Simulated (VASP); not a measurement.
# Ni3Bi (Pm-3m) in VASP: notebook

Ni3Bi is run at these levels: PBE; tasks: single point.

Everything below comes from runs of VASP 6.6.1. Logs are shortened: lines on timing, memory, paths and dates and some standing lists are left out, and cuts for length are marked.

**1. The cell of the first run**

It takes space group Pm-3m (No. 221, cubic). The conventional cell has a = 3.822 Å, b = 3.822 Å, c = 3.822 Å, α = 90.00°, β = 90.00°, γ = 90.00°. Within 3.6 Å of Ni (site symmetry 4/mmm) lie 8 Ni at 2.70 Å and 4 Bi at 2.70 Å. Bi (site symmetry m-3m) has 12 Ni at 2.70 Å within 3.6 Å.

**2. Single point, PBE, collinear spin**

File INCAR:

```
SYSTEM = Ni3Bi
PREC = Accurate
ENCUT = 600
EDIFF = 1E-6
ISMEAR = 0
SIGMA = 0.1
LREAL = .False.
LASPH = .True.
NELM = 200
ALGO = Normal
ISIF = 2
LWAVE = .False.
LCHARG = .False.
ISPIN = 2
MAGMOM = 0.08 0.08 0.08 0.01
LORBIT = 11
LMAXMIX = 4
GGA = PE
NBANDS = 34
NELECT = 44.5
ISYM = 0
GGA_COMPAT = .False.
```

File KPOINTS:

```
Automatic mesh
0
Gamma
  5 1 2
  0 0 0
```

File POSCAR:

```
Ni3Bi
1.0
    3.8220070000      0.0000000000      0.0000000000
    0.0000000000      3.8220070000      0.0000000000
    0.0000000000      0.0000000000      3.8220070000
Ni Bi
3 1
Direct
    0.0000000000      0.5000000000      0.5000000000
    0.5000000000      0.0000000000      0.5000000000
    0.5000000000      0.5000000000      0.0000000000
    0.0000000000      0.0000000000      0.0000000000
```

Potentials or basis: VASP PAW PBE potentials, release 64 (Ni, Bi_d).

On the command line:

```
$ cat potpaw_PBE.64/Ni/POTCAR potpaw_PBE.64/Bi_d/POTCAR > POTCAR
$ mpirun -np 1 vasp_std > vasp.out
```

OUTCAR:

```text
SYSTEM = Ni3Bi
   PREC = Accurate
   ENCUT = 600
   EDIFF = 1E-6
   ISMEAR = 0
   LREAL = .False.
   LASPH = .True.
   NELM = 200
   ISIF = 2
   ISPIN = 2
   LORBIT = 11
   GGA = PE
   NELECT = 44.5
   ISYM = 0

 ion  position               nearest neighbor table
   1  0.000  0.500  0.500-   2 2.70   3 2.70   4 2.70   3 2.70   4 2.70   2 2.70   4 2.70   4 2.70
                             2 2.70   3 2.70   3 2.70   2 2.70
   2  0.500  0.000  0.500-   1 2.70   3 2.70   4 2.70   3 2.70   4 2.70   1 2.70   3 2.70   3 2.70
                             1 2.70   4 2.70   4 2.70   1 2.70
   3  0.500  0.500  0.000-   1 2.70   2 2.70   4 2.70   1 2.70   2 2.70   2 2.70   4 2.70   2 2.70
                             1 2.70   4 2.70   1 2.70   4 2.70
   4  0.000  0.000  0.000-   1 2.70   2 2.70   3 2.70   1 2.70   2 2.70   1 2.70   3 2.70   1 2.70
                             2 2.70   3 2.70   2 2.70   3 2.70

IMPORTANT INFORMATION: All symmetrisations will be switched off!
NOSYMM: (Re-)initialisation of all symmetry stuff for point group C_1.

----------------------------------------------------------------------------------------

                                     Primitive cell

  volume of cell :      55.8309

  direct lattice vectors                    reciprocal lattice vectors
     3.822007000  0.000000000  0.000000000     0.261642640  0.000000000  0.000000000
     0.000000000  3.822007000  0.000000000     0.000000000  0.261642640  0.000000000
     0.000000000  0.000000000  3.822007000     0.000000000  0.000000000  0.261642640

  length of vectors
     3.822007000  3.822007000  3.822007000     0.261642640  0.261642640  0.261642640

  position of ions in fractional coordinates (direct lattice)
     0.000000000  0.500000000  0.500000000
     0.500000000  0.000000000  0.500000000
     0.500000000  0.500000000  0.000000000
     0.000000000  0.000000000  0.000000000

  ion indices of the primitive-cell ions
   primitive index   ion index
                 1           1
                 2           2
                 3           3
                 4           4

----------------------------------------------------------------------------------------

 KPOINTS: Automatic mesh

Automatic generation of k-mesh.
 Grid dimensions read from file:
 generate k-points for:    5    1    2

 Generating k-lattice:

  Cartesian coordinates                     Fractional coordinates (reciprocal lattice)
     0.052328528  0.000000000  0.000000000     0.200000000  0.000000000  0.000000000
     0.000000000  0.261642640  0.000000000     0.000000000  1.000000000  0.000000000
     0.000000000  0.000000000  0.130821320     0.000000000  0.000000000  0.500000000

  Length of vectors
     0.052328528  0.261642640  0.130821320

  Shift w.r.t. Gamma in fractional coordinates (k-lattice)
     0.000000000  0.000000000  0.000000000

 -----------------------------------------------------------------------------
|                                                                             |
|           W    W    AA    RRRRR   N    N  II  N    N   GGGG   !!!           |
|           W    W   A  A   R    R  NN   N  II  NN   N  G    G  !!!           |
|           W    W  A    A  R    R  N N  N  II  N N  N  G       !!!           |
|           W WW W  AAAAAA  RRRRR   N  N N  II  N  N N  G  GGG   !            |
|           WW  WW  A    A  R   R   N   NN  II  N   NN  G    G                |
|           W    W  A    A  R    R  N    N  II  N    N   GGGG   !!!           |
|                                                                             |
|     Your reciprocal lattice and k-lattice belong to different lattice       |
|     classes:                                                                |
|                                                                             |
|        The reciprocal lattice is simple cubic,                              |
|        whereas your k-lattice is simple orthorhombic.                       |
|                                                                             |
|     Results are often still useful ...                                      |
|                                                                             |
 -----------------------------------------------------------------------------

 WARNING: IBZKPT: internal override: KBLOWUP is changed to .FALSE.
      ... skipping the blow-up phase ...

 Subroutine IBZKPT returns following result:
 ===========================================

 Found      6 irreducible k-points:

 Following reciprocal coordinates:
            Coordinates               Weight
  0.000000  0.000000  0.000000      1.000000
  0.200000  0.000000  0.000000      2.000000
  0.400000  0.000000  0.000000      2.000000
  0.000000  0.000000  0.500000      1.000000
  0.200000  0.000000  0.500000      2.000000
  0.400000  0.000000  0.500000      2.000000
   k-points           NKPTS =      6   k-points in BZ     NKDIM =      6   number of bands    NBANDS=     34
   number of dos      NEDOS =    301   number of ions     NIONS =      4
   total plane-waves  NPLWV =  32768
   dimension x,y,z NGX =    32 NGY =   32 NGZ =   32
   dimension x,y,z NGXF=    64 NGYF=   64 NGZF=   64
   ions per type =               3   1
   NGX,Y,Z   is equivalent  to a cutoff of  13.92, 13.92, 13.92 a.u.
   NGXF,Y,Z  is equivalent  to a cutoff of  27.84, 27.84, 27.84 a.u.
 SYSTEM =  Ni3Bi
   PREC   = accura    normal or accurate (medium, high low for compatibility)
   ISTART =      0    job   : 0-new  1-cont  2-samecut
   ICHARG =      2    charge: 1-file 2-atom 10-const
   ISPIN  =      2    spin polarized calculation?
   LNONCOLLINEAR =      F non collinear calculations
   LSORBIT =      F    spin-orbit coupling
   LASPH  =      T    aspherical Exc in radial PAW
   ENCUT  =  600.0 eV  44.10 Ry    6.64 a.u.   7.63  7.63  7.63*2*pi/ulx,y,z
   NELM   =    200;   NELMIN=  2; NELMDL= -5     # of ELM steps
   EDIFF  = 0.1E-05   stopping-criterion for ELM
   LREAL  =      F    real-space projection
   EDIFFG = 0.1E-04   stopping-criterion for IOM
   NSW    =      0    number of steps for IOM
   IBRION =     -1    ionic relax: 0-MD 1-quasi-New 2-CG
   NFREE  =      0    steps in history (QN), initial steepest desc. (CG)
   ISIF   =      2    stress and relaxation
   ISYM   =      0    0-nonsym 1-usesym 2-fastsym
   POTIM  = 0.5000    time-step for ionic-motion
   TEBEG  =    0.0;   TEEND  =   0.0 temperature during run
   PSTRESS=    0.0 pullay stress
   NELECT =      44.5000    total number of electrons
   NUPDOWN=      -1.0000    fix difference up-down
   EMIN   =  10.00;   EMAX   =-10.00  energy-range for DOS
   EFERMI =   0.00;   METHOD = LEGACY
   ISMEAR =     0;   SIGMA  =   0.10  broadening in eV -4-tet -1-fermi 0-gaus
   EFERMI_NEDOS =   21; number of points for ismear=-14 and -15
   IALGO  =     38    algorithm
   IMIX   =      4    mixing-type and parameters
     AMIX     =   0.40;   BMIX     =  1.00
     AMIX_MAG =   1.60;   BMIX_MAG =  1.00
  volume/ion in A,a.u.               =      13.96        94.19
  Fermi-wavevector in a.u.,A,eV,Ry     =   1.517877  2.868372 31.347167  2.303952
  Thomas-Fermi vector in A             =   2.627074
   LORBIT       =     11    0 simple, 1 ext, 2 COOP (PROOUT), +10 PAW based schemes
   GGA     = PE    functional components
   LHFCALC =     F    Hartree Fock is set to
   AEXX    =    0.0000 exact exchange contribution
   IVDW    =     0    specifies the selected vdW correction
   LEPSILON=     F    determine dielectric tensor
   LRPA    =     F    only Hartree local field effects (RPA)
 spin polarized calculation
 Gauss-broadening in eV      SIGMA  =   0.10
  energy-cutoff  :      600.00
  volume of cell :       55.83
 maximum number of plane-waves:      1888
 NGX is ok and might be reduce to    32

 number of electron      44.5000043 magnetization       0.5533202

 Free energy of the ion-electron system (eV)
  ---------------------------------------------------
  ext. energy  EPLUGINS =         0.00000000
  ---------------------------------------------------
  free energy    TOTEN  =       -23.51961060 eV

  energy without entropy =      -23.49431508  energy(sigma->0) =      -23.50696284

 E-fermi :  10.6314     XC(G=0): -12.5246

 val. band max:       10.6232153299   @ k =   0.4000   0.0000   0.0000
 cond. band min:      10.6420025736   @ k =   0.4000   0.0000   0.5000
 fundamental gap:      0.0187872437
 Fermi energy:        10.6313646759

 spin component 1

 k-point     1 :       0.0000    0.0000    0.0000
  band No.  band energies     occupation
      1     -12.9123      1.00000
      2     -12.8162      1.00000
      3     -12.8017      1.00000
      4     -12.7974      1.00000
      5     -12.7283      1.00000
      6      -3.2522      1.00000
[... 26 lines left out ...]
     33      20.0928      0.00000
     34      25.0933      0.00000
[... 153 lines left out ...]
      3     -12.8067      1.00000
      4     -12.7661      1.00000
      5     -12.6858      1.00000
      6      -1.3165      1.00000
[... 26 lines left out ...]
     33      23.2298      0.00000
     34      24.7991      0.00000
 Fermi energy:        10.6313646759

 spin component 2

 k-point     1 :       0.0000    0.0000    0.0000
  band No.  band energies     occupation
      1     -12.9141      1.00000
      2     -12.8184      1.00000
      3     -12.8040      1.00000
      4     -12.7950      1.00000
      5     -12.7257      1.00000
      6      -3.2570      1.00000
[... 26 lines left out ...]
     33      20.0895      0.00000
     34      25.0968      0.00000
[... 154 lines left out ...]
      4     -12.7634      1.00000
      5     -12.6834      1.00000
      6      -1.3221      1.00000
[... 26 lines left out ...]
     33      23.2448      0.00000
     34      24.7977      0.00000

------------------------ aborting loop because EDIFF is reached ----------------------------------------

  FORCE on cell =-STRESS in cart. coord.  units (eV):
  Direction    XX          YY          ZZ          XY          YZ          ZX
  --------------------------------------------------------------------------------------
  -------------------------------------------------------------------------------------
  Total       -5.7430788    -10.0805392     -5.0597019      0.0000010     -0.0000154     -0.0000039
  in kB     -164.8090003   -289.2810015   -145.1981483      0.0000290     -0.0004429     -0.0001105
  external PRESSURE =    -199.7627167 kB  Pullay stress =       0.0000000 kB

 VOLUME and BASIS-vectors are now :
 -----------------------------------------------------------------------------
  energy-cutoff  :      600.00
  volume of cell :       55.83
      direct lattice vectors                 reciprocal lattice vectors
     3.822007000  0.000000000  0.000000000     0.261642640  0.000000000  0.000000000
     0.000000000  3.822007000  0.000000000     0.000000000  0.261642640  0.000000000
     0.000000000  0.000000000  3.822007000     0.000000000  0.000000000  0.261642640

 POSITION                                       TOTAL-FORCE (eV/Angst)
 -----------------------------------------------------------------------------------
      0.00000      1.91100      1.91100         0.000001      0.000001     -0.000002
      1.91100      0.00000      1.91100        -0.000001      0.000001     -0.000003
      1.91100      1.91100      0.00000        -0.000001     -0.000003      0.000002
      0.00000      0.00000      0.00000         0.000001      0.000001      0.000002
 -----------------------------------------------------------------------------------
    total drift:                                0.000003      0.000004     -0.000002

  FREE ENERGIE OF THE ION-ELECTRON SYSTEM (eV)
  ---------------------------------------------------
  free  energy   TOTEN  =       -23.5196106014 eV

  energy  without entropy=      -23.4943150758  energy(sigma->0) =      -23.50696284

 total charge

# of ion       s       p       d       tot
------------------------------------------
    1        0.323   0.362   8.473   9.159
    2        0.429   0.326   8.449   9.204
    3        0.346   0.353   8.462   9.160
    4        1.327   1.516  10.030  12.873
--------------------------------------------------
tot          2.424   2.557  35.414  40.395

 magnetization (x)

# of ion       s       p       d       tot
------------------------------------------
    1        0.000  -0.005   0.172   0.168
    2        0.000   0.001   0.122   0.124
    3        0.004  -0.005   0.282   0.281
    4        0.001   0.003  -0.003  -0.000
--------------------------------------------------
tot          0.006  -0.006   0.573   0.573
```

Wall time 62 s (1 thread of Intel Xeon 8481C, shared host); peak memory 0.21 GiB.

Results:

| Property | Result |
| --- | --- |
| Free energy | -23.5196 eV |
| Net moment | 0.55 μB per cell |
| Site moments | Ni +0.17, +0.12, +0.28; Bi -0.00 μB |
| Valence electrons inside the program's atomic spheres | Ni 9.16, 9.20 (each value once); Bi 12.87 |

Levels at points of the mesh, in eV from the Fermi level:
Spin up:
| k point | band 18 | band 19 | band 20 | band 21 | band 22 | band 23 | band 24 | band 25 | band 26 | band 27 |
| --- | --- | --- | --- | --- | --- | --- | --- | --- | --- | --- |
| (0.00, 0.00, 0.00) | -1.34 | -0.92 | -0.73 | -0.70 | -0.62 | -0.39 | -0.27 | 1.22 | 5.09 | 5.14 |
| (0.00, 0.00, 0.50) | -1.38 | -1.36 | -1.25 | -0.75 | -0.27 | 2.06 | 2.12 | 2.22 | 4.58 | 4.62 |
Spin down:
```tsv
k point	band 18	band 19	band 20	band 21	band 22	band 23	band 24	band 25	band 26	band 27
(0.00, 0.00, 0.00)	-1.23	-0.77	-0.60	-0.51	-0.23	-0.16	-0.01	1.28	5.16	5.22
(0.00, 0.00, 0.50)	-1.19	-1.13	-1.09	-0.62	-0.16	2.08	2.20	2.29	4.63	4.67
```

Caveat: the k points lie up to 1.64 Å⁻¹ apart, too coarse for converged energies, forces and pressures; the cell carries a net charge on a neutralising background, which shifts energy and pressure; the cell is charged against a uniform background, so pressure and absolute levels hang on convention; spin-orbit coupling is left out, which moves the levels of the heavy elements.

**3. Single point, PBE, collinear spin**

File INCAR:

```
SYSTEM = Ni3Bi
  PREC = Accurate
  ENCUT = 600
  EDIFF = 1E-6
  ISMEAR = 0
  SIGMA = 0.1
  LREAL = .False.
  LASPH = .True.
  NELM = 200
  ALGO = Normal
  ISIF = 2
  LWAVE = .False.
  LCHARG = .True.
  ISPIN = 2
  MAGMOM = 0.08 0.08 0.08 0.01
  LORBIT = 11
  LMAXMIX = 4
  GGA = PE
  LELF = .True.
  LVHAR = .True.
  NBANDS = 34
  GGA_COMPAT = .False.
```

File KPOINTS:

```
Automatic mesh
0
Gamma
  1 1 1
  0.25 0.25 0.25
```

POSCAR is that of step 2.

Potentials or basis: VASP PAW PBE potentials, release 64 (Ni, Bi_d).

On the command line:

```
$ cat potpaw_PBE.64/Ni/POTCAR potpaw_PBE.64/Bi_d/POTCAR > POTCAR
$ mpirun -np 1 vasp_std > vasp.out
```

Wall time 21 s (1 thread of Intel Xeon 8481C, shared host); peak memory 0.19 GiB.

It converged, with:

```
Free energy                                           : -19.6348 eV
Pressure                                              : 8.7 GPa
Band gap on the k mesh                                : zero (filled and empty bands touch)
Net moment                                            : 1.00 μB per cell
Site moments                                          : Ni +0.30; Bi +0.08 μB
Valence electrons inside the program's atomic spheres : Ni 9.22; Bi 13.04
```

Levels at points of the mesh, in eV from the Fermi level:
Spin up:
| k point | band 20 | band 21 | band 22 | band 23 | band 24 | band 25 |
| --- | --- | --- | --- | --- | --- | --- |
| (0.25, 0.25, 0.25) | -1.19 | -0.92 | -0.62 | 0.00 | 0.00 | 3.01 |
Spin down:
```csv
k point,band 20,band 21,band 22,band 23,band 24,band 25
"(0.25, 0.25, 0.25)",-0.94,-0.72,-0.25,0.30,0.30,3.10
```

Caveat: the k points lie up to 1.64 Å⁻¹ apart, too coarse for converged energies, forces and pressures; spin-orbit coupling is left out, which moves the levels of the heavy elements.

The gap in the log of VASP goes by the Fermi energy; the results here count the filled bands.